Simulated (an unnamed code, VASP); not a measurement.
## Ta in VASP and in the unnamed code

```
Ta
1.0
     3.74803    0.00000    0.00000
    -1.87402    3.24589    0.00000
     0.00000    0.00000    6.18426
Ta
4
Cartesian
  0.0000 2.1639 2.7056
  1.8740 1.0820 5.7977
  1.8740 1.0820 3.4786
  0.0000 2.1639 0.3865
```

Alike in both runs: task relaxation of cell and atoms; functional r2SCAN; k mesh 6 × 6 × 4; occupations gaussian, width 0.1 eV; no spin polarisation.

|  | VASP | unnamed code |
| --- | --- | --- |
| version | VASP 6.6.1 | unnamed code |
| potentials or method | VASP PAW PBE potentials, release 64 (Ta_pv), cutoff 600 eV | scalar-relativistic, plane waves, PAW |
| valence electrons in the cell | 44 | 52 |

The unnamed code gave:

```
gap on the k mesh at the Fermi level, each at its own relaxed structure (eV) : none
relaxed volume (Å³/atom)                                                     : 24.84
relaxed length of the cell vector where the two differ most in proportion (Å)              : 5.336
```

**Question.** Which values does VASP return?

**Answer.** gap on the k mesh at the Fermi level, each at its own relaxed structure (eV): none; relaxed volume (Å³/atom): 24.93; relaxed length of the cell vector where the two differ most in proportion (Å): 5.345.

VASP's potentials were made for PBE, not for r2SCAN. A gap of «none» marks a metal or a gap that the smearing closes. VASP's potentials hold 44 valence electrons a cell and the unnamed code's 52, so a difference there can come from the potentials and not from the codes.

Spin-orbit coupling is off throughout. Noted on VASP's run: the volume moved by over 15 %.
